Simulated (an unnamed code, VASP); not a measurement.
**Two plane-wave programs on SrCd**

```
Sr Cd
1.0
     3.70277    0.00000    0.00000
     0.00000    4.30323    0.00000
     0.00000    0.00000    4.00300
Sr Cd
1 1
Direct
  0.50000 0.50000 0.50000
  0.00000 0.00000 0.00000
```

Change from the starting cell: strain -0.0750 x Voigt [1, -1, 0, 0, 0, 0], atoms carried along.

Alike in both runs: task single point; functional LDA; k mesh 12 × 12 × 12; occupations gaussian, width 0.15 eV; no spin polarisation.

|  | VASP | unnamed code |
| --- | --- | --- |
| version | VASP 6.6.1 | unnamed code |
| potentials or method | VASP PAW LDA potentials, release 64 (Sr_sv, Cd) | scalar-relativistic, plane waves, PAW |
| plane-wave cutoff (eV) | 500 | 420 |
| valence electrons in the cell | 22 | 30 |

The unnamed code gave:

| Quantity | Value |
| --- | --- |
| gap on the k mesh at the Fermi level (eV) | none |
| pressure (GPa) | -2.0 |
| traceless stress, the component that is largest in VASP (GPa) | 1.98 |

What did VASP give for the same quantities?

gap on the k mesh at the Fermi level (eV): none; pressure (GPa): -1.9; traceless stress, the component that is largest in VASP (GPa): 1.98.

LDA's correlation is that of Perdew and Zunger in VASP and of Perdew and Wang (1992) in the unnamed code. A gap of «none» marks a metal or a gap that the smearing closes. VASP's potentials hold 22 valence electrons a cell and the unnamed code's 30, so a difference there can come from the potentials and not from the codes.
